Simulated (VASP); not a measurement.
# GaN (P1) in VASP: notebook

GaN is run at these levels: LDA; tasks: single point.

Everything below comes from runs of VASP 6.6.1. Logs are shortened: lines on timing, memory, paths and dates and some standing lists are left out, and cuts for length are marked.

## 1. The cell of the first run

The typed cell holds 8 atoms: a = 5.110 Å, b = 4.070 Å, c = 4.406 Å, α = 88.14°, β = 95.48°, γ = 90.24°.

## 2. Single point, LDA

Contents of INCAR:

```
SYSTEM = GaN
PREC     = Accurate       ! precision mode
ENCUT    = 520            ! plane-wave cutoff, eV
EDIFF    = 1E-6           ! SCF threshold, eV
ISMEAR   = 0              ! smearing method
SIGMA    = 0.05           ! smearing width, eV
LREAL    = .False.        ! projectors in reciprocal space
LASPH    = .True.         ! aspherical terms in the spheres
NELM     = 100            ! most SCF steps
ALGO     = Normal         ! electronic algorithm
ISIF     = 2              ! what is computed and relaxed
LWAVE    = .False.        ! write WAVECAR
LCHARG   = .False.        ! write CHGCAR
NBANDS   = 46             ! bands
```

Contents of KPOINTS:

```
regular mesh
0
Gamma
  6 6 6
  0 0 0
```

Contents of POSCAR:

```
GaN
1.0
    5.1049014209      0.0078483290      0.2261428592
   -0.0078483290     -4.0697651184     -0.0686800096
   -0.2261428592     -0.0686800096     -4.3992459713
Ga N
4 4
Direct
   -0.0113150955      0.5081611080      0.5008188595
    0.4961488283     -0.0211960280      0.4935965753
    0.5002303159      0.5008702256      0.0073740337
    0.0141499173      0.0007893679     -0.0069916048
    0.7681466393      0.7555144503      0.7512357821
    0.2631500565      0.2321254575      0.7460082876
    0.2237874663      0.7621529372      0.2540801600
    0.7457018719      0.2615824815      0.2538779066
```

Potentials or basis: VASP PAW LDA potentials, release 64 (Ga_d, N).

Command:

```sh
$ cat potpaw_LDA.64/Ga_d/POTCAR potpaw_LDA.64/N/POTCAR > POTCAR
$ mpirun -np 1 vasp_std > vasp.out
```

OUTCAR:

```text
SYSTEM = GaN
   PREC = Accurate
   ENCUT = 520
   EDIFF = 1E-6
   ISMEAR = 0
   LREAL = .False.
   LASPH = .True.
   NELM = 100
   ISIF = 2

 ion  position               nearest neighbor table
   1  0.989  0.508  0.501-   8 1.88   5 1.95   7 1.96   6 2.01
   2  0.496  0.979  0.494-   7 1.90   5 1.92   6 2.01   8 2.06
   3  0.500  0.501  0.007-   8 1.84   6 1.95   5 2.10   7 2.17
   4  0.014  0.001  0.993-   7 1.76   5 1.87   6 1.97   8 2.17
   5  0.768  0.756  0.751-   4 1.87   2 1.92   1 1.95   3 2.10
   6  0.263  0.232  0.746-   3 1.95   4 1.97   1 2.01   2 2.01
   7  0.224  0.762  0.254-   4 1.76   2 1.90   1 1.96   3 2.17
   8  0.746  0.262  0.254-   3 1.84   1 1.88   2 2.06   4 2.17

  LATTYP: Found a triclinic cell.
 ALAT       =     4.4055899324
 B/A-ratio  =     1.1598705375
 C/A-ratio  =     0.9239062683
 COS(alpha) =     0.0042086959
 COS(beta)  =     0.0325349524
 COS(gamma) =     0.0954964629

  Lattice vectors:

 A1 = (   0.2261428592,   0.0686800096,   4.3992459713)
 A2 = (   5.1049014209,   0.0078483290,   0.2261428592)
 A3 = (   0.0078483290,   4.0697651184,   0.0686800096)

Analysis of symmetry for initial positions (statically):
=====================================================================
 Subroutine PRICEL returns:
 Original cell was already a primitive cell.

 Routine SETGRP: Setting up the symmetry group for a
 triclinic supercell.

 Subroutine GETGRP returns: Found  1 space group operations
 (whereof  1 operations were pure point group operations)
 out of a pool of  2 trial point group operations.

The static configuration has the point symmetry C_1 .

Analysis of symmetry for dynamics (positions and initial velocities):
=====================================================================
 Subroutine PRICEL returns:
 Original cell was already a primitive cell.

 Routine SETGRP: Setting up the symmetry group for a
 triclinic supercell.

 Subroutine GETGRP returns: Found  1 space group operations
 (whereof  1 operations were pure point group operations)
 out of a pool of  2 trial point group operations.

The dynamic configuration has the point symmetry C_1 .

 Subroutine INISYM returns: Found  1 space group operations
 (whereof  1 operations are pure point group operations),
 and found     1 'primitive' translations

----------------------------------------------------------------------------------------

                                     Primitive cell

  volume of cell :      91.1654

  direct lattice vectors                    reciprocal lattice vectors
     5.104901421  0.007848329  0.226142859     0.196337443 -0.000208360 -0.010089456
    -0.007848329 -4.069765118 -0.068680010     0.000208360 -0.245779400  0.003826340
    -0.226142859 -0.068680010 -4.399245971     0.010089456  0.003826340 -0.227890065

  length of vectors
     5.109913963  4.070352154  4.405589932     0.196596623  0.245809271  0.228145392

  position of ions in fractional coordinates (direct lattice)
     0.988684904  0.508161108  0.500818860
     0.496148828  0.978803972  0.493596575
     0.500230316  0.500870226  0.007374034
     0.014149917  0.000789368  0.993008395
     0.768146639  0.755514450  0.751235782
     0.263150057  0.232125457  0.746008288
     0.223787466  0.762152937  0.254080160
     0.745701872  0.261582481  0.253877907

  ion indices of the primitive-cell ions
   primitive index   ion index
                 1           1
                 2           2
                 3           3
                 4           4
                 5           5
                 6           6
                 7           7
                 8           8

----------------------------------------------------------------------------------------

 KPOINTS: regular mesh

Automatic generation of k-mesh.
 Grid dimensions read from file:
 generate k-points for:    6    6    6

 Generating k-lattice:

  Cartesian coordinates                     Fractional coordinates (reciprocal lattice)
     0.032722907 -0.000034727 -0.001681576     0.166666667 -0.000000000  0.000000000
     0.000034727 -0.040963233  0.000637723    -0.000000000  0.166666667  0.000000000
     0.001681576  0.000637723 -0.037981678     0.000000000  0.000000000  0.166666667

  Length of vectors
     0.032766104  0.040968212  0.038024232

  Shift w.r.t. Gamma in fractional coordinates (k-lattice)
     0.000000000  0.000000000  0.000000000

 Subroutine IBZKPT returns following result:
 ===========================================

 Found    112 irreducible k-points:

 Following reciprocal coordinates:
            Coordinates               Weight
  0.000000  0.000000  0.000000      1.000000
  0.166667 -0.000000  0.000000      2.000000
  0.333333  0.000000 -0.000000      2.000000
  0.500000  0.000000  0.000000      1.000000
 -0.000000  0.166667 -0.000000      2.000000
  0.166667  0.166667  0.000000      2.000000
[... 16 lines left out ...]
  0.333333  0.000000  0.166667      2.000000
  0.500000 -0.000000  0.166667      2.000000
 [... further k-points ...]
   k-points           NKPTS =    112   k-points in BZ     NKDIM =    112   number of bands    NBANDS=     46
   number of dos      NEDOS =    301   number of ions     NIONS =      8
   total plane-waves  NPLWV =  43200
   dimension x,y,z NGX =    40 NGY =   30 NGZ =   36
   dimension x,y,z NGXF=    80 NGYF=   60 NGZF=   72
   ions per type =               4   4
   NGX,Y,Z   is equivalent  to a cutoff of  13.01, 12.25, 13.58 a.u.
   NGXF,Y,Z  is equivalent  to a cutoff of  26.03, 24.51, 27.17 a.u.
 SYSTEM =  GaN
   PREC   = accura    normal or accurate (medium, high low for compatibility)
   ISTART =      0    job   : 0-new  1-cont  2-samecut
   ICHARG =      2    charge: 1-file 2-atom 10-const
   ISPIN  =      1    spin polarized calculation?
   LNONCOLLINEAR =      F non collinear calculations
   LSORBIT =      F    spin-orbit coupling
   LASPH  =      T    aspherical Exc in radial PAW
   ENCUT  =  520.0 eV  38.22 Ry    6.18 a.u.   9.50  7.57  8.19*2*pi/ulx,y,z
   NELM   =    100;   NELMIN=  2; NELMDL= -5     # of ELM steps
   EDIFF  = 0.1E-05   stopping-criterion for ELM
   LREAL  =      F    real-space projection
   EDIFFG = 0.1E-04   stopping-criterion for IOM
   NSW    =      0    number of steps for IOM
   IBRION =     -1    ionic relax: 0-MD 1-quasi-New 2-CG
   NFREE  =      0    steps in history (QN), initial steepest desc. (CG)
   ISIF   =      2    stress and relaxation
   ISYM   =      2    0-nonsym 1-usesym 2-fastsym
   POTIM  = 0.5000    time-step for ionic-motion
   TEBEG  =    0.0;   TEEND  =   0.0 temperature during run
   PSTRESS=    0.0 pullay stress
   NELECT =      72.0000    total number of electrons
   NUPDOWN=      -1.0000    fix difference up-down
   EMIN   =  10.00;   EMAX   =-10.00  energy-range for DOS
   EFERMI =   0.00;   METHOD = LEGACY
   ISMEAR =     0;   SIGMA  =   0.05  broadening in eV -4-tet -1-fermi 0-gaus
   EFERMI_NEDOS =   21; number of points for ismear=-14 and -15
   IALGO  =     38    algorithm
   IMIX   =      4    mixing-type and parameters
     AMIX     =   0.40;   BMIX     =  1.00
     AMIX_MAG =   1.60;   BMIX_MAG =  1.00
  volume/ion in A,a.u.               =      11.40        76.90
  Fermi-wavevector in a.u.,A,eV,Ry     =   1.513244  2.859617 31.156086  2.289908
  Thomas-Fermi vector in A             =   2.623061
   LORBIT       =      0    0 simple, 1 ext, 2 COOP (PROOUT), +10 PAW based schemes
   GGA     = CA    functional components
   LHFCALC =     F    Hartree Fock is set to
   AEXX    =    0.0000 exact exchange contribution
   IVDW    =     0    specifies the selected vdW correction
   LEPSILON=     F    determine dielectric tensor
   LRPA    =     F    only Hartree local field effects (RPA)
 non-spin polarized calculation
 Gauss-broadening in eV      SIGMA  =   0.05
  energy-cutoff  :      520.00
  volume of cell :       91.17
 maximum number of plane-waves:      2477
 NGX is ok and might be reduce to    40
   NGX = 19   NGY = 15   NGZ = 17

 number of electron      72.0000022 magnetization

 Free energy of the ion-electron system (eV)
  ---------------------------------------------------
  ext. energy  EPLUGINS =         0.00000000
  ---------------------------------------------------
  free energy    TOTEN  =       -53.59621804 eV

  energy without entropy =      -53.59621804  energy(sigma->0) =      -53.59621804

 E-fermi :   5.8196     XC(G=0): -12.1669

 val. band max:        5.5481869190   @ k =   0.0000   0.0000   0.0000
 cond. band min:       6.4681434133   @ k =   0.0000   0.0000   0.0000
 fundamental gap:      0.9199564942
 Fermi energy:         5.8195789677

 k-point     1 :       0.0000    0.0000    0.0000
  band No.  band energies     occupation
      1     -10.8557      2.00000
      2      -9.9579      2.00000
      3      -9.7551      2.00000
      4      -9.6489      2.00000
      5      -8.7483      2.00000
      6      -8.6521      2.00000
[... 38 lines left out ...]
     45      15.1473      0.00000
     46      15.4358      0.00000

 k-point     2 :       0.1667   -0.0000    0.0000
  band No.  band energies     occupation
      1     -10.7759      2.00000
      2      -9.9762      2.00000
      3      -9.7497      2.00000
      4      -9.6517      2.00000
      5      -8.7294      2.00000
      6      -8.6445      2.00000
[... 38 lines left out ...]
     45      14.8084      0.00000
     46      15.2628      0.00000

 k-point     3 :       0.3333    0.0000   -0.0000
  band No.  band energies     occupation
      1     -10.5710      2.00000
      2     -10.0502      2.00000
      3      -9.7367      2.00000
      4      -9.6593      2.00000
      5      -8.6657      2.00000
      6      -8.6276      2.00000
[... 1018 lines left out ...]
     45      13.8298      0.00000
     46      14.8190      0.00000

 k-point    24 :       0.5000   -0.0000    0.1667
  band No.  band energies     occupation
      1     -10.3759      2.00000
      2     -10.0996      2.00000
      3      -9.7465      2.00000
      4      -9.6677      2.00000
      5      -8.6217      2.00000
      6      -8.5975      2.00000
[... 38 lines left out ...]
     45      13.4447      0.00000
     46      14.4061      0.00000

 [... further k-points ...]
[... 5 lines left out ...]
  --------------------------------------------------------------------------------------
  -------------------------------------------------------------------------------------
  Total      -13.6287025      4.6977000      4.8812443      0.4106773     -3.7879568     -8.7468042
  in kB     -239.5162968     82.5592693     85.7849505      7.2174082    -66.5710761   -153.7198535
  external PRESSURE =     -23.7240257 kB  Pullay stress =       0.0000000 kB

 VOLUME and BASIS-vectors are now :
 -----------------------------------------------------------------------------
  energy-cutoff  :      520.00
  volume of cell :       91.17
      direct lattice vectors                 reciprocal lattice vectors
     5.104901421  0.007848329  0.226142859     0.196337443 -0.000208360 -0.010089456
    -0.007848329 -4.069765118 -0.068680010     0.000208360 -0.245779400  0.003826340
    -0.226142859 -0.068680010 -4.399245971     0.010089456  0.003826340 -0.227890065

 POSITION                                       TOTAL-FORCE (eV/Angst)
 -----------------------------------------------------------------------------------
      4.92989     -2.09473     -2.01454         0.796578      0.361960     -0.405831
      2.41349     -4.01351     -2.12648         0.471352     -1.292830     -0.392577
      2.54803     -2.03500      0.04628        -0.496773     -0.386423      0.973493
     -0.15233     -0.07130     -4.36534        -1.677753     -2.010548      0.912793
      3.74550     -3.12033     -3.18305        -1.279291      0.658340      0.058184
      1.17283     -0.99387     -3.23831        -0.271866     -0.898904      0.004578
      1.07897     -3.11748     -1.11950         2.336583      2.143212     -1.038864
      3.74727     -1.07616     -0.96620         0.121170      1.425192     -0.111777
 -----------------------------------------------------------------------------------
    total drift:                               -0.000014     -0.000699      0.000799

  FREE ENERGIE OF THE ION-ELECTRON SYSTEM (eV)
  ---------------------------------------------------
  free  energy   TOTEN  =       -53.5962180428 eV

  energy  without entropy=      -53.5962180428  energy(sigma->0) =      -53.59621804
```

It took 12 min on 1 thread of Intel Xeon 8259CL, shared host; peak memory 0.41 GiB.

What came out:

- Free energy: -53.5962 eV
- Pressure: -2.4 GPa
- Largest force: 3.336 eV/Å
- Band gap on the k mesh: 0.92 eV

Forces on the atoms (eV/Å):
```
Ga   0.797  0.362 -0.406
Ga   0.471 -1.293 -0.393
Ga  -0.497 -0.386  0.973
Ga  -1.678 -2.011  0.913
N   -1.279  0.658  0.058
N   -0.272 -0.899  0.005
N    2.337  2.143 -1.039
N    0.121  1.425 -0.112
```

Stress tensor (GPa, compression positive):
```
-23.95   0.72 -15.37
  0.72   8.26  -6.66
-15.37  -6.66   8.58
```

Levels at points of the mesh, in eV from the valence-band top:
```csv
k point,band 34,band 35,band 36,band 37,band 38,band 39
"(0.00, 0.00, 0.00)",-1.20,-0.23,0.00,0.92,2.12,2.69
"(0.50, 0.00, 0.00)",-1.32,-1.11,-0.85,3.55,3.79,4.68
"(0.00, 0.50, 0.00)",-2.55,-2.09,-1.75,3.94,4.32,5.76
"(0.50, 0.50, 0.00)",-1.67,-1.55,-1.43,3.87,4.83,4.87
"(0.00, 0.00, 0.50)",-2.20,-1.71,-1.60,3.44,3.89,4.93
"(0.50, 0.00, 0.50)",-2.14,-1.90,-1.69,3.83,4.38,5.06
"(0.00, 0.50, 0.50)",-0.74,-0.65,-0.39,4.67,5.43,5.82
"(0.50, 0.50, 0.50)",-0.77,-0.54,-0.27,2.36,2.72,3.63
```

Caveat: forces of over 1 eV/Å act on the atoms, so gaps and moduli don't describe the material at rest.

## 3. Single point, LDA

This run uses another cell than the first one, of 11.23 Å³/atom.

Contents of INCAR:

```
ALGO = Normal
EDIFF = 1E-6
ENCUT = 520
ISIF = 2
ISMEAR = 0
LASPH = True
LCHARG = False
LREAL = False
LWAVE = False
NBANDS = 46
NELM = 100
PREC = Accurate
SIGMA = 0.05
```

Contents of KPOINTS:

```
k-points
0
Gamma
  6 6 6
```

Contents of POSCAR:

```
GaN
1.0
    4.4398565663      0.0191241885     -0.2047514973
   -0.0191241885     -4.5080441796     -0.1123816746
    0.2047514973     -0.1123816746     -4.5010002746
Ga N
4 4
Direct
   -0.0024730636      0.5620411241      0.4452093680
    0.5463016406     -0.0257104903      0.5649738321
    0.4118874625      0.5377423259      0.0383447974
    0.0009935085     -0.0000165680      0.0395389651
    0.7542095879      0.8059213233      0.6265622290
    0.3481103975      0.1460130175      0.7108496792
    0.1709161265      0.7563888251      0.3630936166
    0.7700543401      0.2176204423      0.2114275124
```

Potentials or basis: VASP PAW LDA potentials, release 64 (Ga_d, N).

Command:

```sh
$ cat potpaw_LDA.64/Ga_d/POTCAR potpaw_LDA.64/N/POTCAR > POTCAR
$ mpirun -np 1 vasp_std > vasp.out
```

Wall time 12 min (1 thread of Intel Xeon 8259CL, shared host); peak memory 0.41 GiB.

It converged, with:

| Item | Value |
| --- | --- |
| Free energy | -13.0226 eV |
| Pressure | 149.6 GPa |
| Largest force | 86.527 eV/Å |
| Band gap on the k mesh | 0.19 eV (least direct gap 0.38 eV) |

Forces on the atoms (eV/Å):
```
Ga  -52.518  64.904 -22.721
Ga  -20.914 -15.902  32.060
Ga    3.329   2.518   1.829
Ga    5.825   2.849   6.309
N    42.529  37.914 -19.611
N   -28.622 -25.872 -21.371
N    55.656 -58.650  26.906
N    -5.284  -7.761  -3.402
```

Stress tensor (GPa, compression positive):
```
210.40  31.73  53.47
 31.73 188.87 -26.02
 53.47 -26.02  49.40
```

Levels at points of the mesh, in eV from the valence-band top:
```csv
k point,band 34,band 35,band 36,band 37,band 38,band 39
"(0.00, 0.00, 0.00)",-1.82,-0.66,-0.29,0.19,1.68,2.42
"(0.50, 0.00, 0.00)",-1.56,-1.04,-0.56,0.87,1.73,3.67
"(0.00, 0.50, 0.00)",-2.01,-0.94,-0.15,1.14,2.21,2.92
"(0.50, 0.50, 0.00)",-1.47,-0.64,-0.08,1.09,2.60,3.37
"(0.00, 0.00, 0.50)",-2.23,-1.47,-0.44,1.68,2.72,2.75
"(0.50, 0.00, 0.50)",-1.34,-0.55,-0.05,0.73,2.06,3.52
"(0.00, 0.50, 0.50)",-1.17,-0.49,-0.13,0.88,3.06,3.57
"(0.50, 0.50, 0.50)",-0.87,-0.47,-0.13,0.83,2.33,3.16
```

Caveat: atoms lie so close that the PAW spheres overlap strongly, which falsifies energies and pressures; the cell stands under pressure; forces of over 1 eV/Å act on the atoms, so gaps and moduli don't describe the material at rest.
